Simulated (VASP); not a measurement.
# RaF2 (Fm-3m) in VASP: notebook, part 2 of 2

VASP 6.6.1. Earlier steps stand in the parts before.

## Step 3: Single point, PBE

File INCAR:

```
PREC = Accurate ; ENCUT = 520
EDIFF = 1E-6 ; ISMEAR = 0
SIGMA = 0.05 ; LREAL = False
LASPH = True ; NELM = 100
ALGO = Fast ; ISIF = 2
LWAVE = False ; LCHARG = True
GGA = PE ; LELF = True
LVHAR = True ; NBANDS = 33
```

File KPOINTS:

```
Automatic mesh
0
Gamma
  7 7 7
```

File POSCAR:

```
RaF2
1.0
    0.0000000000      6.4421914508      6.4421914508
    3.2210957254      0.0000000000      3.2210957254
    3.2210957254      3.2210957254      0.0000000000
Ra F
2 4
Direct
    0.0000000000      0.0000000000      0.0000000000
    0.5000000000      0.0000000000      0.0000000000
    0.1250000000      0.2500000000      0.2500000000
    0.3750000000      0.7500000000      0.7500000000
    0.6250000000      0.2500000000      0.2500000000
    0.8750000000      0.7500000000      0.7500000000
```

Potentials or basis: VASP PAW PBE potentials, release 64 (Ra_sv, F).

Started as:

```bash
$ cat potpaw_PBE.64/Ra_sv/POTCAR potpaw_PBE.64/F/POTCAR > POTCAR
$ mpirun -np 1 vasp_std > vasp.out
```

OUTCAR:

```text
PREC = Accurate
   ENCUT = 520
   EDIFF = 1E-6
   ISMEAR = 0
   LREAL = False
   LASPH = True
   NELM = 100
   ISIF = 2
   GGA = PE

 ion  position               nearest neighbor table
   1  0.000  0.000  0.000-   6 2.79   6 2.79   3 2.79   4 2.79   5 2.79   6 2.79   3 2.79   3 2.79

   2  0.500  0.000  0.000-   4 2.79   4 2.79   3 2.79   4 2.79   5 2.79   6 2.79   5 2.79   5 2.79

   3  0.125  0.250  0.250-   1 2.79   1 2.79   1 2.79   2 2.79
   4  0.375  0.750  0.750-   1 2.79   2 2.79   2 2.79   2 2.79
   5  0.625  0.250  0.250-   2 2.79   2 2.79   1 2.79   2 2.79
[... 1088 lines left out ...]
  -------------------------------------------------------------------------------------
  Total       -0.0807972     -0.0807972     -0.0807972      0.0002990     -0.0002990      0.0002990
  in kB       -0.9683581     -0.9683581     -0.9683581      0.0035830     -0.0035830      0.0035830
  external PRESSURE =      -0.9683581 kB  Pullay stress =       0.0000000 kB

 VOLUME and BASIS-vectors are now :
 -----------------------------------------------------------------------------
  energy-cutoff  :      520.00
  volume of cell :      133.68
      direct lattice vectors                 reciprocal lattice vectors
     0.000000000  6.442191451  6.442191451    -0.077613341  0.077613341  0.077613341
     3.221095725  0.000000000  3.221095725     0.155226681 -0.155226681  0.155226681
     3.221095725  3.221095725  0.000000000     0.155226681  0.155226681 -0.155226681

 POSITION                                       TOTAL-FORCE (eV/Angst)
 -----------------------------------------------------------------------------------
      0.00000      0.00000      0.00000         0.000000     -0.000000     -0.000000
      0.00000      3.22110      3.22110         0.000000     -0.000000     -0.000000
      1.61055      1.61055      1.61055         0.000000     -0.000000     -0.000000
      4.83164      4.83164      4.83164        -0.000000      0.000000      0.000000
      1.61055      4.83164      4.83164         0.000000     -0.000000     -0.000000
      4.83164      8.05274      8.05274        -0.000000      0.000000      0.000000
 -----------------------------------------------------------------------------------
    total drift:                               -0.000000      0.000000     -0.000000

  FREE ENERGIE OF THE ION-ELECTRON SYSTEM (eV)
  ---------------------------------------------------
  free  energy   TOTEN  =       -32.6764801671 eV

  energy  without entropy=      -32.6764801671  energy(sigma->0) =      -32.67648017
```

Run time: 7 min. Hardware: 1 thread of Intel Xeon Platinum 8559C (Emerald Rapids), shared host; peak memory 0.4 GiB.

Results:

```yaml
Free_energy: -32.6765 eV
Pressure: -0.1 GPa
Band_gap_on_the_k_mesh: 5.93 eV
```

Caveat: spin-orbit coupling is left out, which moves the levels of the heavy elements; an odd mesh through Γ misses points on the zone boundary, where band edges can lie.

## Step 4: Single point, PBE (22.28 Å³/atom)

This run uses another cell than the first one, of 22.28 Å³/atom.

File INCAR:

```
SYSTEM = RaF2
  PREC = Accurate
  ENCUT = 520
  EDIFF = 1E-6
  ISMEAR = 0
  SIGMA = 0.05
  LREAL = .False.
  LASPH = .True.
  NELM = 100
  ALGO = Normal
  ISIF = 2
  LWAVE = .False.
  LCHARG = .False.
  GGA = PE
  NBANDS = 19
```

File KPOINTS:

```
Automatic mesh
0
Gamma
  10 10 10
  0 0 0
```

File POSCAR:

```
RaF2
1.0
    0.0000000000      3.2210957254      3.2210957254
    3.2210957254      0.0000000000      3.2210957254
    3.2210957254      3.2210957254      0.0000000000
Ra F
1 2
Direct
    0.0000000000      0.0000000000      0.0000000000
    0.2500000000      0.2500000000      0.2500000000
    0.7500000000      0.7500000000      0.7500000000
```

Started as:

```bash
$ cat potpaw_PBE.64/Ra_sv/POTCAR potpaw_PBE.64/F/POTCAR > POTCAR
$ mpirun -np 1 vasp_std > vasp.out
```

It took 1.8 min on 1 thread of Intel Xeon Platinum 8559C (Emerald Rapids), shared host; peak memory 0.24 GiB.

It converged, with:

| Property | Result |
| --- | --- |
| Free energy | -16.3382 eV |
| Pressure | -0.1 GPa |
| Band gap on the k mesh | 5.94 eV (least direct gap 6.07 eV) |

Levels at points of the mesh, in eV from the valence-band top:
```
           k point  band 8  band 9  band 10  band 11  band 12  band 13  band 14  band 15  band 16  band 17
(0.00, 0.00, 0.00)   -1.33   -1.33    -0.13    -0.13    -0.13     5.94     9.68     9.68    11.66    11.66
(0.50, 0.00, 0.00)   -0.98   -0.72    -0.27    -0.12    -0.12     8.80     9.19     9.47     9.47    12.25
(0.50, 0.50, 0.00)   -0.38   -0.38    -0.25    -0.15    -0.15     7.22     9.21    11.43    12.55    12.55
```

Caveat: spin-orbit coupling is left out, which moves the levels of the heavy elements.

## Step 5: Single point, PBE (22.95 Å³/atom)

This run uses another cell than the first one, of 22.95 Å³/atom.

File INCAR:

```
SYSTEM = RaF2
ALGO = Normal ; EDIFF = 1E-6
ENCUT = 520 ; GGA = PE
ISIF = 2 ; ISMEAR = 0
LASPH = .True. ; LCHARG = .True.
LELF = .True. ; LREAL = .False.
LVHAR = .True. ; LWAVE = .False.
NBANDS = 19 ; NELM = 100
PREC = Accurate ; SIGMA = 0.05
```

File KPOINTS:

```
k-points
0
Gamma
  10 10 10
  0 0 0
```

File POSCAR:

```
RaF2
1.0
    0.0000000000      3.2531383841      3.2531383841
    3.2531383841      0.0000000000      3.2531383841
    3.2531383841      3.2531383841      0.0000000000
Ra F
1 2
Direct
    0.0000000000      0.0000000000      0.0000000000
    0.2500000000      0.2500000000      0.2500000000
    0.7500000000      0.7500000000      0.7500000000
```

Started as:

```bash
$ cat potpaw_PBE.64/Ra_sv/POTCAR potpaw_PBE.64/F/POTCAR > POTCAR
$ mpirun -np 1 vasp_std > vasp.out
```

Wall time 72 s (1 thread of Intel Xeon Platinum 8559C (Emerald Rapids), shared host); peak memory 0.25 GiB.

It converged, with:

```
Free energy            : -16.3308 eV
Pressure               : -1.5 GPa
Band gap on the k mesh : 5.83 eV (least direct gap 5.94 eV)
```

Levels at points of the mesh, in eV from the valence-band top:
| k point | band 10 | band 11 | band 12 | band 13 | band 14 | band 15 |
| --- | --- | --- | --- | --- | --- | --- |
| (0.00, 0.00, 0.00) | -0.10 | -0.10 | -0.10 | 5.83 | 9.57 | 9.57 |
| (0.50, 0.00, 0.00) | -0.27 | -0.12 | -0.12 | 8.63 | 9.11 | 9.35 |
| (0.50, 0.50, 0.00) | -0.21 | -0.17 | -0.17 | 7.17 | 9.07 | 11.23 |

Caveat: spin-orbit coupling is left out, which moves the levels of the heavy elements.

## Step 6: Overview

| cell | k mesh | gap on the mesh (eV) | pressure (GPa) |
| --- | --- | --- | --- |
| a = 4.620 Å, angles 60.0°, 3 atoms, atomic positions A | 10 × 10 × 10 | 5.78 | -2.0 |
| a = 9.111, b = 4.555, c = 4.555 Å, angles 60.0°, 6 atoms, atomic positions B | 7 × 7 × 7 | 5.93 | -0.1 |
| a = 4.555 Å, angles 60.0°, 3 atoms, atomic positions A | 10 × 10 × 10 | 5.94 | -0.1 |
| a = 4.601 Å, angles 60.0°, 3 atoms, atomic positions A | 10 × 10 × 10 | 5.83 | -1.5 |

Alike in all rows: task single point; level PBE; potentials or basis VASP PAW PBE potentials, release 64 (Ra_sv, F); no spin polarisation; cutoff (eV) 520; smearing gaussian 0.05 eV.

Caveats: spin-orbit coupling is left out, which moves the levels of the heavy elements; an odd mesh through Γ misses points on the zone boundary, where band edges can lie (at least some runs).

Absolute energies hang on the potentials; compare differences alone.
